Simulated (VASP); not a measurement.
# Al3NiPd2 (P4/mmm) in VASP: relaxation of cell and atoms with PBE

Aim: the relaxation of cell and atoms of Al3NiPd2 with PBE.

Program: VASP 6.6.1. These are calculated values, not measurements. Logs are shortened: lines on timing, memory, paths and dates and some standing lists are left out, and cuts for length are marked.

## (1) The cell of the first run

Symmetry: P4/mmm, No. 123, tetragonal system. Conventional cell: a = 3.068 Å, b = 3.068 Å, c = 9.203 Å, α = 90.00°, β = 90.00°, γ = 90.00°. Within 3.5 Å of Al (site symmetry 4mm) lie 4 Pd at 2.66 Å and 4 Ni at 2.66 Å and 6 Al at 3.07 Å. Within 3.5 Å of Al (site symmetry 4/mmm) lie 8 Pd at 2.66 Å and 6 Al at 3.07 Å. Within 3.5 Å of Ni (site symmetry 4/mmm) lie 8 Al at 2.66 Å and 2 Pd at 3.07 Å and 4 Ni at 3.07 Å. Pd (site symmetry 4mm) has 8 Al at 2.66 Å and 1 Ni at 3.07 Å and 5 Pd at 3.07 Å within 3.5 Å.

## (2) Relaxation of cell and atoms, PBE, collinear spin, ferromagnetic start

Input file INCAR:

```
PREC = Accurate
ENCUT = 600
EDIFF = 1E-7
ISMEAR = 0
SIGMA = 0.1
LREAL = F
LASPH = T
NELM = 200
ALGO = Normal
ISIF = 3
LWAVE = F
LCHARG = F
ISPIN = 2
MAGMOM = 0 0 0 2 0 0
LORBIT = 11
LMAXMIX = 4
GGA = PE
IBRION = 2
NSW = 90
EDIFFG = -0.04
GGA_COMPAT = F
NELMIN = 4
```

Input file KPOINTS:

```
Automatic mesh
0
Gamma
  6 6 2
```

Input file POSCAR:

```
Al3NiPd2
1.0
    3.0676076800      0.0000000000      0.0000000000
    0.0000000000      3.0676076800      0.0000000000
    0.0000000000      0.0000000000      9.2028230500
Al Ni Pd
3 1 2
Direct
    0.0000000000      0.0000000000      0.6666666700
    0.0000000000      0.0000000000      0.0000000000
    0.0000000000      0.0000000000      0.3333333300
    0.5000000000      0.5000000000      0.5000000000
    0.5000000000      0.5000000000      0.8333333300
    0.5000000000      0.5000000000      0.1666666700
```

Potentials or basis: VASP PAW PBE potentials, release 64 (Al, Ni, Pd).

Command:

```
$ cat potpaw_PBE.64/Al/POTCAR potpaw_PBE.64/Ni/POTCAR potpaw_PBE.64/Pd/POTCAR > POTCAR
$ mpirun -np 1 vasp_std > vasp.out
```

OUTCAR:

```text
PREC = Accurate
   ENCUT = 600
   EDIFF = 1E-7
   ISMEAR = 0
   LREAL = F
   LASPH = T
   NELM = 200
   ISIF = 3
   ISPIN = 2
   LORBIT = 11
   GGA = PE
   IBRION = 2
   NSW = 90
   EDIFFG = -0.04
   NELMIN = 4

 ion  position               nearest neighbor table
   1  0.000  0.000  0.667-   5 2.66   5 2.66   5 2.66   5 2.66   4 2.66   4 2.66   4 2.66   4 2.66
                             2 3.07   3 3.07
   2  0.000  0.000  0.000-   5 2.66   6 2.66   5 2.66   6 2.66   5 2.66   6 2.66   5 2.66   6 2.66
                             1 3.07   3 3.07
   3  0.000  0.000  0.333-   6 2.66   6 2.66   6 2.66   6 2.66   4 2.66   4 2.66   4 2.66   4 2.66
                             2 3.07   1 3.07
   4  0.500  0.500  0.500-   1 2.66   3 2.66   1 2.66   3 2.66   1 2.66   3 2.66   1 2.66   3 2.66
                             5 3.07   6 3.07
   5  0.500  0.500  0.833-   1 2.66   1 2.66   1 2.66   1 2.66   2 2.66   2 2.66   2 2.66   2 2.66
                             4 3.07   6 3.07
   6  0.500  0.500  0.167-   3 2.66   3 2.66   3 2.66   3 2.66   2 2.66   2 2.66   2 2.66   2 2.66
                             4 3.07   5 3.07

  LATTYP: Found a simple tetragonal cell.
 ALAT       =     3.0676076800
 C/A-ratio  =     3.0000000033

  Lattice vectors:

 A1 = (   3.0676076800,   0.0000000000,   0.0000000000)
 A2 = (   0.0000000000,   3.0676076800,   0.0000000000)
 A3 = (   0.0000000000,   0.0000000000,   9.2028230500)

Analysis of symmetry for initial positions (statically):
=====================================================================
 Subroutine PRICEL returns:
 Original cell was already a primitive cell.

 Routine SETGRP: Setting up the symmetry group for a
 simple tetragonal supercell.

 Subroutine GETGRP returns: Found 16 space group operations
 (whereof 16 operations were pure point group operations)
 out of a pool of 16 trial point group operations.

The static configuration has the point symmetry D_4h.

Analysis of symmetry for dynamics (positions and initial velocities):
=====================================================================
 Subroutine PRICEL returns:
 Original cell was already a primitive cell.

 Routine SETGRP: Setting up the symmetry group for a
 simple tetragonal supercell.

 Subroutine GETGRP returns: Found 16 space group operations
 (whereof 16 operations were pure point group operations)
 out of a pool of 16 trial point group operations.

The dynamic configuration has the point symmetry D_4h.

Analysis of structural, dynamic, and magnetic symmetry:
=====================================================================
 Subroutine PRICEL returns:
 Original cell was already a primitive cell.

 Routine SETGRP: Setting up the symmetry group for a
 simple tetragonal supercell.

 Subroutine GETGRP returns: Found 16 space group operations
 (whereof 16 operations were pure point group operations)
 out of a pool of 16 trial point group operations.

The overall configuration has the point symmetry D_4h.

 Subroutine INISYM returns: Found 16 space group operations
 (whereof 16 operations are pure point group operations),
 and found     1 'primitive' translations

----------------------------------------------------------------------------------------

                                     Primitive cell

  volume of cell :      86.6006

  direct lattice vectors                    reciprocal lattice vectors
     3.067607680  0.000000000  0.000000000     0.325986927  0.000000000  0.000000000
     0.000000000  3.067607680  0.000000000     0.000000000  0.325986927  0.000000000
     0.000000000  0.000000000  9.202823050     0.000000000  0.000000000  0.108662309

  length of vectors
     3.067607680  3.067607680  9.202823050     0.325986927  0.325986927  0.108662309

  position of ions in fractional coordinates (direct lattice)
     0.000000000  0.000000000  0.666666670
     0.000000000  0.000000000  0.000000000
     0.000000000  0.000000000  0.333333330
     0.500000000  0.500000000  0.500000000
     0.500000000  0.500000000  0.833333330
     0.500000000  0.500000000  0.166666670

  ion indices of the primitive-cell ions
   primitive index   ion index
                 1           1
                 2           2
                 3           3
                 4           4
                 5           5
                 6           6

----------------------------------------------------------------------------------------

 KPOINTS: Automatic mesh

Automatic generation of k-mesh.
 Grid dimensions read from file:
 generate k-points for:    6    6    2

 Generating k-lattice:

  Cartesian coordinates                     Fractional coordinates (reciprocal lattice)
     0.054331154  0.000000000  0.000000000     0.166666667  0.000000000  0.000000000
     0.000000000  0.054331154  0.000000000     0.000000000  0.166666667  0.000000000
     0.000000000  0.000000000  0.054331154     0.000000000  0.000000000  0.500000000

  Length of vectors
     0.054331154  0.054331154  0.054331154

  Shift w.r.t. Gamma in fractional coordinates (k-lattice)
     0.000000000  0.000000000  0.000000000

 Subroutine IBZKPT returns following result:
 ===========================================

 Found     20 irreducible k-points:

 Following reciprocal coordinates:
            Coordinates               Weight
  0.000000  0.000000  0.000000      1.000000
  0.166667  0.000000  0.000000      4.000000
  0.333333  0.000000  0.000000      4.000000
  0.500000  0.000000  0.000000      2.000000
  0.166667  0.166667  0.000000      4.000000
  0.333333  0.166667  0.000000      8.000000
[... 12 lines left out ...]
  0.500000  0.333333  0.500000      4.000000
  0.500000  0.500000  0.500000      1.000000
   k-points           NKPTS =     20   k-points in BZ     NKDIM =     20   number of bands    NBANDS=     24
   number of dos      NEDOS =    301   number of ions     NIONS =      6
   total plane-waves  NPLWV =  62720
   dimension x,y,z NGX =    28 NGY =   28 NGZ =   80
   dimension x,y,z NGXF=    56 NGYF=   56 NGZF=  160
   ions per type =               3   1   2
   NGX,Y,Z   is equivalent  to a cutoff of  15.17, 15.17, 14.45 a.u.
   NGXF,Y,Z  is equivalent  to a cutoff of  30.35, 30.35, 28.90 a.u.
 SYSTEM =  unknown system
   PREC   = accura    normal or accurate (medium, high low for compatibility)
   ISTART =      0    job   : 0-new  1-cont  2-samecut
   ICHARG =      2    charge: 1-file 2-atom 10-const
   ISPIN  =      2    spin polarized calculation?
   LNONCOLLINEAR =      F non collinear calculations
   LSORBIT =      F    spin-orbit coupling
   LASPH  =      T    aspherical Exc in radial PAW
   ENCUT  =  600.0 eV  44.10 Ry    6.64 a.u.   6.13  6.13 18.38*2*pi/ulx,y,z
   NELM   =    200;   NELMIN=  4; NELMDL= -5     # of ELM steps
   EDIFF  = 0.1E-06   stopping-criterion for ELM
   LREAL  =      F    real-space projection
   EDIFFG = -.4E-01   stopping-criterion for IOM
   NSW    =     90    number of steps for IOM
   IBRION =      2    ionic relax: 0-MD 1-quasi-New 2-CG
   NFREE  =      1    steps in history (QN), initial steepest desc. (CG)
   ISIF   =      3    stress and relaxation
   ISYM   =      2    0-nonsym 1-usesym 2-fastsym
   POTIM  = 0.5000    time-step for ionic-motion
   TEBEG  =    0.0;   TEEND  =   0.0 temperature during run
   PSTRESS=    0.0 pullay stress
   NELECT =      39.0000    total number of electrons
   NUPDOWN=      -1.0000    fix difference up-down
   EMIN   =  10.00;   EMAX   =-10.00  energy-range for DOS
   EFERMI =   0.00;   METHOD = LEGACY
   ISMEAR =     0;   SIGMA  =   0.10  broadening in eV -4-tet -1-fermi 0-gaus
   EFERMI_NEDOS =   21; number of points for ismear=-14 and -15
   IALGO  =     38    algorithm
   IMIX   =      4    mixing-type and parameters
     AMIX     =   0.40;   BMIX     =  1.00
     AMIX_MAG =   1.60;   BMIX_MAG =  1.00
  volume/ion in A,a.u.               =      14.43        97.40
  Fermi-wavevector in a.u.,A,eV,Ry     =   1.254843  2.371310 21.424162  1.574631
  Thomas-Fermi vector in A             =   2.388629
   LORBIT       =     11    0 simple, 1 ext, 2 COOP (PROOUT), +10 PAW based schemes
   GGA     = PE    functional components
   LHFCALC =     F    Hartree Fock is set to
   AEXX    =    0.0000 exact exchange contribution
   IVDW    =     0    specifies the selected vdW correction
   LEPSILON=     F    determine dielectric tensor
   LRPA    =     F    only Hartree local field effects (RPA)
 conjugate gradient relaxation of ions
 spin polarized calculation
 Gauss-broadening in eV      SIGMA  =   0.10
  energy-cutoff  :      600.00
  volume of cell :       86.60
 maximum number of plane-waves:      2920
 NGX is ok and might be reduce to    28

--------------------------------------- Ionic step        1  -------------------------------------------

 number of electron      38.9999997 magnetization       0.0011256

 Free energy of the ion-electron system (eV)
  ---------------------------------------------------
  ext. energy  EPLUGINS =         0.00000000
  ---------------------------------------------------
  free energy    TOTEN  =       -31.54075527 eV

  energy without entropy =      -31.51741090  energy(sigma->0) =      -31.52908309

------------------------ aborting loop because EDIFF is reached ----------------------------------------

  FORCE on cell =-STRESS in cart. coord.  units (eV):
  Direction    XX          YY          ZZ          XY          YZ          ZX
  --------------------------------------------------------------------------------------
  -------------------------------------------------------------------------------------
  Total       -2.9501572     -2.9501572     -3.3031557      0.0000000      0.0000000      0.0000000
  in kB      -54.5801900    -54.5801900    -61.1109350      0.0000000      0.0000000      0.0000000
  external PRESSURE =     -56.7571050 kB  Pullay stress =       0.0000000 kB
[... 105 lines left out ...]
  FREE ENERGIE OF THE ION-ELECTRON SYSTEM (eV)
  ---------------------------------------------------
  free  energy   TOTEN  =       -31.6675325627 eV

  energy  without entropy=      -31.6483783844  energy(sigma->0) =      -31.65795547

 E-fermi :   9.9972     XC(G=0): -11.9122

 val. band max:        9.9912909681   @ k =   0.1667   0.0000   0.0000
 cond. band min:      10.0159014566   @ k =   0.3333   0.0000   0.0000
 fundamental gap:      0.0246104885
 Fermi energy:         9.9972430742

 spin component 1

 k-point     1 :       0.0000    0.0000    0.0000
  band No.  band energies     occupation
      1      -0.5379      1.00000
      2       1.1890      1.00000
      3       1.5037      1.00000
      4       4.8213      1.00000
      5       4.8275      1.00000
      6       4.9885      1.00000
[... 529 lines left out ...]
     23      12.2867      0.00000
     24      12.3096      0.00000
 Fermi energy:         9.9972430742

 spin component 2

 k-point     1 :       0.0000    0.0000    0.0000
  band No.  band energies     occupation
      1      -0.5379      1.00000
      2       1.1890      1.00000
      3       1.5037      1.00000
      4       4.8213      1.00000
      5       4.8275      1.00000
      6       4.9885      1.00000
[... 529 lines left out ...]
     23      12.2867      0.00000
     24      12.3096      0.00000

[... ionic steps 4 to 7 ...]

--------------------------------------- Ionic step        8  -------------------------------------------

 number of electron      39.0000004 magnetization       0.0000000

 number of electron      39.0000004 magnetization      -0.0000000
[... 81 lines left out ...]
 number of electron      39.0000004 magnetization      -0.0000001

 number of electron      39.0000004 magnetization       0.0000000

 Free energy of the ion-electron system (eV)
  ---------------------------------------------------
  ext. energy  EPLUGINS =         0.00000000
  ---------------------------------------------------
  free energy    TOTEN  =       -31.77731636 eV

  energy without entropy =      -31.75885235  energy(sigma->0) =      -31.76808435

 E-fermi :  10.0992     XC(G=0): -11.9500

 val. band max:       10.0300786689   @ k =   0.5000   0.3333   0.0000
 cond. band min:      10.1010088560   @ k =   0.3333   0.0000   0.0000
 fundamental gap:      0.0709301871
 Fermi energy:        10.0991626896

 spin component 1

 k-point     1 :       0.0000    0.0000    0.0000
  band No.  band energies     occupation
      1      -0.4920      1.00000
      2       1.2811      1.00000
      3       1.5460      1.00000
      4       4.8772      1.00000
      5       4.9324      1.00000
      6       5.0730      1.00000
[... 529 lines left out ...]
     23      12.3885      0.00000
     24      12.4279      0.00000
 Fermi energy:        10.0991626896

 spin component 2

 k-point     1 :       0.0000    0.0000    0.0000
  band No.  band energies     occupation
      1      -0.4920      1.00000
      2       1.2811      1.00000
      3       1.5460      1.00000
      4       4.8772      1.00000
      5       4.9324      1.00000
      6       5.0730      1.00000
[... 562 lines left out ...]
  FREE ENERGIE OF THE ION-ELECTRON SYSTEM (eV)
  ---------------------------------------------------
  free  energy   TOTEN  =       -31.7773163589 eV

  energy  without entropy=      -31.7588523492  energy(sigma->0) =      -31.76808435

 reached required accuracy - stopping structural energy minimisation

 total charge

# of ion       s       p       d       tot
------------------------------------------
    1        0.377   0.381   0.000   0.758
    2        0.372   0.369   0.000   0.741
    3        0.377   0.381   0.000   0.758
    4        0.455   0.467   8.455   9.377
    5        0.512   0.585   8.597   9.694
    6        0.512   0.585   8.597   9.694
--------------------------------------------------
tot          2.606   2.768  25.649  31.023

 magnetization (x)

# of ion       s       p       d       tot
------------------------------------------
    1        0.000   0.000   0.000   0.000
    2        0.000   0.000   0.000   0.000
    3        0.000   0.000   0.000   0.000
    4       -0.000  -0.000  -0.000  -0.000
    5        0.000   0.000  -0.000  -0.000
    6        0.000   0.000  -0.000  -0.000
--------------------------------------------------
tot          0.000   0.000  -0.000  -0.000
```

It took 18 min on 1 thread of Oxide Virtual Turin-like, shared host; peak memory 0.31 GiB.

What came out:

* Free energy: -31.7773 eV
* Relaxed volume: 13.79 Å³/atom
* Relaxed cell: a = 3.034 Å, b = 3.034 Å, c = 8.984 Å, α = 90.00°, β = 90.00°, γ = 90.00°
* Space group after relaxing (to 0.1 Å): P4/mmm (No. 123)
* Energy gained by relaxing: 39.4 meV/atom
* Ionic steps: 10
* Pressure after relaxing: -0.3 GPa
* Largest force after relaxing: 0.025 eV/Å
* Net moment: 0.00 μB per cell
* Valence electrons inside the program's atomic spheres: Al 0.76, 0.74 (each value once); Ni 9.38; Pd 9.69

Forces in eV/Å, atoms in the order of the input:
```
Al   0.000  0.000 -0.025
Al   0.000  0.000  0.000
Al   0.000  0.000  0.025
Ni   0.000  0.000  0.000
Pd   0.000  0.000  0.009
Pd   0.000  0.000 -0.009
```

Stress tensor (GPa, compression positive):
```
-0.34  0.00  0.00
 0.00 -0.34  0.00
 0.00  0.00 -0.18
```

Step by step:
```csv
step,energy change (eV),largest force (eV/Å),pressure (GPa),volume (Å³)
1,0.0000,0.9739,-5.68,86.60
2,-0.1142,0.8798,5.18,80.35
3,-0.1268,0.9206,2.28,81.77
4,-0.2087,0.3787,1.53,81.87
5,-0.2261,0.2199,1.27,81.95
6,-0.2293,0.1295,-1.40,83.35
7,-0.2311,0.1606,-0.41,82.82
8,-0.2341,0.1052,-0.23,82.70
9,-0.2364,0.0570,0.22,82.46
10,-0.2366,0.0248,-0.29,82.72
```

Final structure:
```yaml
crystal:
  lattice:
    - [3.03443, 0.00000, 0.00000]
    - [0.00000, 3.03443, 0.00000]
    - [0.00000, 0.00000, 8.98354]
  atoms:
    - { symbol: Al, position: [0.00000, 0.00000, 0.65186] }
    - { symbol: Al, position: [0.00000, 0.00000, 0.00000] }
    - { symbol: Al, position: [0.00000, 0.00000, 0.34814] }
    - { symbol: Ni, position: [0.50000, 0.50000, 0.50000] }
    - { symbol: Pd, position: [0.50000, 0.50000, 0.82684] }
    - { symbol: Pd, position: [0.50000, 0.50000, 0.17316] }
```

Caveat: the moments typed at the start vanished in this run.
